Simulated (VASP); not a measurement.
# Co10Si24As (a cell with a defect) in VASP: single point with PBE

Aim: the single point of Co10Si24As (a cell with a defect) with PBE.

All numbers are computed with VASP 6.6.1; they aren't measurements. Logs are shortened: lines on timing, memory, paths and dates and some standing lists are left out, and cuts for length are marked.

### Step 1. The cell of the first run

The cell holds a defect, 35 atoms: a = 7.581 Å, b = 7.581 Å, c = 11.371 Å, α = 60.00°, β = 60.00°, γ = 60.00°.

### Step 2. Single point, PBE

INCAR reads:

```
SYSTEM = Co10Si24As
  PREC = Accurate
  ENCUT = 520
  EDIFF = 1E-6
  ISMEAR = 1
  SIGMA = 0.1
  LREAL = Auto
  LASPH = .TRUE.
  NELM = 120
  ALGO = Normal
  ISIF = 2
  LWAVE = .FALSE.
  LCHARG = .FALSE.
  GGA = PE
  NBANDS = 118
  GGA_COMPAT = .FALSE.
```

KPOINTS reads:

```
Automatic mesh
0
G
  2 2 2
  0 0 0
```

POSCAR reads:

```
Co10Si24As
1.0
    0.0000000000      5.3602887400      5.3602887400
    5.3602887400      0.0000000000      5.3602887400
    8.0404331100      8.0404331100      0.0000000000
Co Si As
10 24 1
Direct
   -0.0043343100      0.0037386700      0.0005548700
   -0.0037685100      0.0042288300      0.3324738000
    0.0085800200      0.4999825800      0.0023152700
    0.0013894700      0.4955432800      0.3397482600
   -0.0027614300      0.5396109700      0.6736007300
    0.5043786300     -0.0013527000     -0.0068822800
    0.5000615700     -0.0087662200      0.3306370700
    0.4602559200      0.0028091100      0.6593949300
    0.5026917500      0.5009797200      0.0010962500
    0.4989574700      0.4971714600      0.3318483100
    0.3780681000      0.3680774100      0.2464671900
    0.1253248600      0.1272920300      0.0824528800
    0.3573392400      0.3679946900      0.5779025200
    0.1255958700      0.1277049200      0.4143808100
    0.3666714300      0.3675182400      0.9360381300
    0.0990739200      0.1522386600      0.7557395800
    0.3688187700      0.8751201400      0.2419204400
    0.1247060600      0.6312193100      0.0910091500
    0.3257945500      0.8939853700      0.5803639700
    0.1256622500      0.6356067400      0.4173649500
    0.3643053600      0.8741916300      0.9156191600
    0.1064252900      0.6738139000      0.7525918400
    0.8741677100      0.3746010200      0.2485522200
    0.6252851300      0.1257891200      0.0844041900
    0.9306441200      0.3638321000      0.5823255200
    0.6203136400      0.1259740100      0.4129234900
    0.8739193800      0.3795985000      0.9200641700
    0.6354986500      0.0698740700      0.7504951900
    0.8727306000      0.8745049600      0.2505652200
    0.6317363100      0.6219682100      0.0864570000
    0.8476419300      0.9008273200      0.5773361300
    0.6324169800      0.6331895100      0.3969242200
    0.8722712400      0.8744310800      0.9184712800
    0.6319387900      0.6426536600      0.7550220700
   -0.4453596000      0.4457656600      0.6663496100
```

Potentials or basis: VASP PAW PBE potentials, release 64 (Co, Si, As).

Run with:

```console
cat potpaw_PBE.64/Co/POTCAR potpaw_PBE.64/Si/POTCAR potpaw_PBE.64/As/POTCAR > POTCAR
mpirun -np 1 vasp_std > vasp.out
```

OUTCAR:

```text
SYSTEM = Co10Si24As
   PREC = Accurate
   ENCUT = 520
   EDIFF = 1E-6
   ISMEAR = 1
   LREAL = Auto
   LASPH = .TRUE.
   NELM = 120
   ISIF = 2
   GGA = PE

 ion  position               nearest neighbor table
   1  0.996  0.004  0.001-  16 2.28  21 2.28  24 2.29  18 2.31  29 2.32  33 2.33  27 2.33  12 2.33

   2  0.996  0.004  0.332-  31 2.28  20 2.28  23 2.29  17 2.31  12 2.32  14 2.33  26 2.33  29 2.33

   3  0.009  0.500  0.002-  15 2.22  23 2.29  12 2.31  33 2.32  30 2.33  22 2.34  27 2.34  18 2.36

   4  0.001  0.496  0.340-  14 2.28  25 2.28  32 2.30  18 2.31  11 2.33  29 2.35  20 2.36  23 2.38

   5  0.997  0.540  0.674-  22 2.24  31 2.26  34 2.27  13 2.29  27 2.31  25 2.38  20 2.39  16 2.41

   6  0.504  0.999  0.993-  33 2.28  28 2.28  15 2.30  17 2.31  30 2.33  12 2.35  21 2.36  24 2.38

   7  0.500  0.991  0.331-  32 2.22  24 2.29  29 2.31  14 2.32  11 2.33  19 2.34  26 2.34  17 2.36

   8  0.460  0.003  0.659-  19 2.24  16 2.26  13 2.26  34 2.29  26 2.31  28 2.38  21 2.39  31 2.41

   9  0.503  0.501  0.001-  15 2.28  11 2.28  34 2.29  27 2.30  21 2.31  24 2.32  30 2.34  18 2.34

  10  0.499  0.497  0.332-  32 2.28  30 2.28  13 2.29  26 2.30  20 2.31  23 2.32  11 2.34  17 2.34
[... 37 lines left out ...]
  29  0.873  0.875  0.251-   7 2.31   1 2.32   2 2.33   4 2.35  32 2.59  18 2.59  26 2.65  24 2.66
                            20 2.70  12 2.71
  30  0.632  0.622  0.086-  10 2.28   3 2.33   6 2.33   9 2.34  23 2.60  17 2.61  27 2.64  33 2.64
                            11 2.72  21 2.81
  31  0.848  0.901  0.577-   5 2.26   2 2.28  28 2.32   8 2.41  26 2.54  34 2.56  14 2.71  20 2.72
                            22 2.81
  32  0.632  0.633  0.397-   7 2.22  10 2.28   4 2.30  35 2.54  23 2.58  29 2.59  17 2.66  19 2.89
                            13 2.90  25 3.09
  33  0.872  0.874  0.918-   6 2.28   3 2.32   1 2.33  22 2.42  30 2.64  28 2.65  24 2.68  16 2.71
                            18 2.74
  34  0.632  0.643  0.755-   5 2.27   8 2.29   9 2.29  21 2.54  31 2.56  35 2.56  27 2.63  25 2.89
                            15 2.90  19 3.06
  35  0.555  0.446  0.666-  25 2.35  28 2.35  32 2.54  15 2.54  34 2.56  13 2.56  22 2.83  19 2.83

  LATTYP: Found a face centered orthorhombic cell.
 ALAT       =     7.5805930343
 B/A-ratio  =     1.7320508076
 C/A-ratio  =     2.4494897428

  Lattice vectors:

 A1 = (   8.0404331100,   8.0404331100,   0.0000000000)
 A2 = (   2.6801443700,   8.0404331100,  -5.3602887400)
 A3 = (   0.0000000000,   5.3602887400,   5.3602887400)

Analysis of symmetry for initial positions (statically):
=====================================================================
 Subroutine PRICEL returns:
 Original cell was already a primitive cell.

 Routine SETGRP: Setting up the symmetry group for a
 face centered orthorhombic supercell.

 Subroutine GETGRP returns: Found  1 space group operations
 (whereof  1 operations were pure point group operations)
 out of a pool of  8 trial point group operations.

The static configuration has the point symmetry C_1 .

Analysis of symmetry for dynamics (positions and initial velocities):
=====================================================================
 Subroutine PRICEL returns:
 Original cell was already a primitive cell.

 Routine SETGRP: Setting up the symmetry group for a
 face centered orthorhombic supercell.

 Subroutine GETGRP returns: Found  1 space group operations
 (whereof  1 operations were pure point group operations)
 out of a pool of  8 trial point group operations.

The dynamic configuration has the point symmetry C_1 .

 Subroutine INISYM returns: Found  1 space group operations
 (whereof  1 operations are pure point group operations),
 and found     1 'primitive' translations

----------------------------------------------------------------------------------------

                                     Primitive cell

  volume of cell :     462.0466

  direct lattice vectors                    reciprocal lattice vectors
     0.000000000  5.360288740  5.360288740    -0.093278557  0.093278557  0.093278557
     5.360288740  0.000000000  5.360288740     0.093278557 -0.093278557  0.093278557
     8.040433110  8.040433110  0.000000000     0.062185705  0.062185705 -0.062185705

  length of vectors
     7.580593034  7.580593034 11.370889552     0.161563200  0.161563200  0.107708800

  position of ions in fractional coordinates (direct lattice)
     0.995665690  0.003738670  0.000554870
     0.996231490  0.004228830  0.332473800
     0.008580020  0.499982580  0.002315270
     0.001389470  0.495543280  0.339748260
     0.997238570  0.539610970  0.673600730
     0.504378630  0.998647300  0.993117720
[... 27 lines left out ...]
     0.631938790  0.642653660  0.755022070
     0.554640400  0.445765660  0.666349610

  ion indices of the primitive-cell ions
   primitive index   ion index
                 1           1
                 2           2
                 3           3
                 4           4
                 5           5
                 6           6
[... 27 lines left out ...]
                34          34
                35          35

----------------------------------------------------------------------------------------

 KPOINTS: Automatic mesh

Automatic generation of k-mesh.
 Grid dimensions read from file:
 generate k-points for:    2    2    2

 Generating k-lattice:

  Cartesian coordinates                     Fractional coordinates (reciprocal lattice)
    -0.046639279  0.046639279  0.046639279     0.500000000  0.000000000  0.000000000
     0.046639279 -0.046639279  0.046639279     0.000000000  0.500000000  0.000000000
     0.031092852  0.031092852 -0.031092852     0.000000000  0.000000000  0.500000000

  Length of vectors
     0.080781600  0.080781600  0.053854400

  Shift w.r.t. Gamma in fractional coordinates (k-lattice)
     0.000000000  0.000000000  0.000000000

 Subroutine IBZKPT returns following result:
 ===========================================

 Found      8 irreducible k-points:

 Following reciprocal coordinates:
            Coordinates               Weight
  0.000000  0.000000  0.000000      1.000000
  0.500000  0.000000  0.000000      1.000000
  0.000000  0.500000  0.000000      1.000000
  0.000000  0.500000  0.500000      1.000000
  0.500000  0.000000  0.500000      1.000000
  0.500000  0.500000  0.000000      1.000000
  0.000000  0.000000  0.500000      1.000000
  0.500000  0.500000  0.500000      1.000000
   k-points           NKPTS =      8   k-points in BZ     NKDIM =      8   number of bands    NBANDS=    118
   number of dos      NEDOS =    301   number of ions     NIONS =     35
   total plane-waves  NPLWV = 282240
   dimension x,y,z NGX =    56 NGY =   56 NGZ =   90
   dimension x,y,z NGXF=   112 NGYF=  112 NGZF=  180
   ions per type =              10  24   1
   NGX,Y,Z   is equivalent  to a cutoff of  12.28, 12.28, 13.16 a.u.
   NGXF,Y,Z  is equivalent  to a cutoff of  24.56, 24.56, 26.32 a.u.
 SYSTEM =  Co10Si24As
   PREC   = accura    normal or accurate (medium, high low for compatibility)
   ISTART =      0    job   : 0-new  1-cont  2-samecut
   ICHARG =      2    charge: 1-file 2-atom 10-const
   ISPIN  =      1    spin polarized calculation?
   LNONCOLLINEAR =      F non collinear calculations
   LSORBIT =      F    spin-orbit coupling
   LASPH  =      T    aspherical Exc in radial PAW
   ENCUT  =  520.0 eV  38.22 Ry    6.18 a.u.  14.09 14.09 21.14*2*pi/ulx,y,z
   NELM   =    120;   NELMIN=  2; NELMDL= -5     # of ELM steps
   EDIFF  = 0.1E-05   stopping-criterion for ELM
   LREAL  =      T    real-space projection
   EDIFFG = 0.1E-04   stopping-criterion for IOM
   NSW    =      0    number of steps for IOM
   IBRION =     -1    ionic relax: 0-MD 1-quasi-New 2-CG
   NFREE  =      0    steps in history (QN), initial steepest desc. (CG)
   ISIF   =      2    stress and relaxation
   ISYM   =      2    0-nonsym 1-usesym 2-fastsym
   POTIM  = 0.5000    time-step for ionic-motion
   TEBEG  =    0.0;   TEEND  =   0.0 temperature during run
   PSTRESS=    0.0 pullay stress
   NELECT =     191.0000    total number of electrons
   NUPDOWN=      -1.0000    fix difference up-down
   EMIN   =  10.00;   EMAX   =-10.00  energy-range for DOS
   EFERMI =   0.00;   METHOD = LEGACY
   ISMEAR =     1;   SIGMA  =   0.10  broadening in eV -4-tet -1-fermi 0-gaus
   EFERMI_NEDOS =   21; number of points for ismear=-14 and -15
   IALGO  =     38    algorithm
   IMIX   =      4    mixing-type and parameters
     AMIX     =   0.40;   BMIX     =  1.00
     AMIX_MAG =   1.60;   BMIX_MAG =  1.00
  volume/ion in A,a.u.               =      13.20        89.09
  Fermi-wavevector in a.u.,A,eV,Ry     =   1.219525  2.304568 20.235143  1.487241
  Thomas-Fermi vector in A             =   2.354774
   LORBIT       =      0    0 simple, 1 ext, 2 COOP (PROOUT), +10 PAW based schemes
   GGA     = PE    functional components
   LHFCALC =     F    Hartree Fock is set to
   AEXX    =    0.0000 exact exchange contribution
   IVDW    =     0    specifies the selected vdW correction
   LEPSILON=     F    determine dielectric tensor
   LRPA    =     F    only Hartree local field effects (RPA)
 non-spin polarized calculation
 Methfessel and Paxton  Order N= 1 SIGMA  =   0.10
  energy-cutoff  :      520.00
  volume of cell :      462.05
 maximum number of plane-waves:     12473
   NGX = 29   NGY = 29   NGZ = 43

 number of electron     191.0000007 magnetization

 Free energy of the ion-electron system (eV)
  ---------------------------------------------------
  ext. energy  EPLUGINS =         0.00000000
  ---------------------------------------------------
  free energy    TOTEN  =      -216.30787581 eV

  energy without entropy =     -216.29739760  energy(sigma->0) =     -216.30438307

 E-fermi :  10.1404     XC(G=0): -11.5895

 val. band max:       10.1374417446   @ k =   0.0000   0.0000   0.5000
 cond. band min:      10.1449450764   @ k =   0.0000   0.0000   0.0000
 fundamental gap:      0.0075033318
 Fermi energy:        10.1404354187

 k-point     1 :       0.0000    0.0000    0.0000
  band No.  band energies     occupation
      1      -4.0427      2.00000
      2      -2.6479      2.00000
      3      -1.7242      2.00000
      4      -1.3120      2.00000
      5      -0.5061      2.00000
      6      -0.1546      2.00000
[... 869 lines left out ...]
    106      12.0128     -0.00000
    107      12.1121     -0.00000
 [bands above 107 left out]

------------------------ aborting loop because EDIFF is reached ----------------------------------------

  FORCE on cell =-STRESS in cart. coord.  units (eV):
  Direction    XX          YY          ZZ          XY          YZ          ZX
  --------------------------------------------------------------------------------------
  -------------------------------------------------------------------------------------
  Total       11.0205962     11.0320651     11.2657901     -5.5047648     -0.0877675     -0.0722692
  in kB       38.2146481     38.2544173     39.0648741    -19.0881370     -0.3043397     -0.2505983
  external PRESSURE =      38.5113132 kB  Pullay stress =       0.0000000 kB

 VOLUME and BASIS-vectors are now :
 -----------------------------------------------------------------------------
  energy-cutoff  :      520.00
  volume of cell :      462.05
      direct lattice vectors                 reciprocal lattice vectors
     0.000000000  5.360288740  5.360288740    -0.093278557  0.093278557  0.093278557
     5.360288740  0.000000000  5.360288740     0.093278557 -0.093278557  0.093278557
     8.040433110  8.040433110  0.000000000     0.062185705  0.062185705 -0.062185705

 POSITION                                       TOTAL-FORCE (eV/Angst)
 -----------------------------------------------------------------------------------
      0.02450      5.34152      5.35710        -0.193035     -0.286052     -0.006491
      2.69590      8.01332      5.36276         0.284889      0.191807      0.004955
      2.69867      0.06461      2.72604         0.036016     -0.357724      0.243314
      5.38798      2.73917      2.66370         0.119257      0.103994     -0.086524
      8.30851     10.76153      8.23796        -0.610815     -0.009649      0.072572
     13.33813     10.68871      8.05665        -0.104007     -0.119661      0.085878
[... 27 lines left out ...]
      9.51551      9.45808      6.83218         0.085365      0.041038     -0.146783
      7.74717      8.33077      5.36247         0.566867     -0.566351     -0.003085
 -----------------------------------------------------------------------------------
    total drift:                               -0.007974      0.013137     -0.000225

  FREE ENERGIE OF THE ION-ELECTRON SYSTEM (eV)
  ---------------------------------------------------
  free  energy   TOTEN  =      -216.3078758103 eV

  energy  without entropy=     -216.2973976023  energy(sigma->0) =     -216.30438307
```

Wall time 52 min (1 thread of Intel Xeon 8259CL, shared host); peak memory 0.76 GiB.

Results:

```yaml
Free_energy: -216.3079 eV
Pressure: 3.9 GPa
Largest_force: 0.801 eV/Å
Band_gap_on_the_k_mesh: zero (an odd number of electrons rules out a gap without spin polarisation)
```

Forces on the atoms (eV/Å):
```
Co  -0.193 -0.286 -0.006
Co   0.285  0.192  0.005
Co   0.036 -0.358  0.243
Co   0.119  0.104 -0.087
Co  -0.611 -0.010  0.073
Co  -0.104 -0.120  0.086
Co   0.360 -0.038 -0.244
Co   0.008  0.608 -0.074
Co  -0.143 -0.249  0.033
Co   0.250  0.142 -0.032
Si   0.277  0.134  0.104
Si  -0.093 -0.064 -0.247
Si  -0.036 -0.085  0.149
Si  -0.143 -0.454 -0.263
Si  -0.001  0.107  0.160
Si  -0.260  0.440 -0.326
Si   0.138  0.221  0.205
Si  -0.223 -0.134 -0.204
Si   0.172  0.155  0.407
Si  -0.144 -0.344  0.057
Si   0.347  0.145 -0.056
Si  -0.152 -0.177 -0.409
Si   0.115  0.115  0.189
Si  -0.118 -0.111 -0.188
Si  -0.446 -0.107  0.254
Si  -0.323 -0.286 -0.084
Si   0.288  0.319  0.085
Si   0.108  0.453 -0.254
Si   0.065  0.088  0.246
Si  -0.137 -0.275 -0.104
Si  -0.440  0.262  0.328
Si  -0.109  0.001 -0.158
Si   0.453  0.137  0.262
Si   0.085  0.041 -0.147
As   0.567 -0.566 -0.003
```

Stress tensor (GPa, compression positive):
```
 3.82 -1.91 -0.03
-1.91  3.83 -0.03
-0.03 -0.03  3.91
```

Caveat: the k points lie up to 0.51 Å⁻¹ apart, too coarse for converged energies and pressures of a metal; the run has no spin polarisation. Spin polarisation is off, so any magnetic state and its effect on volume and gap are missing.
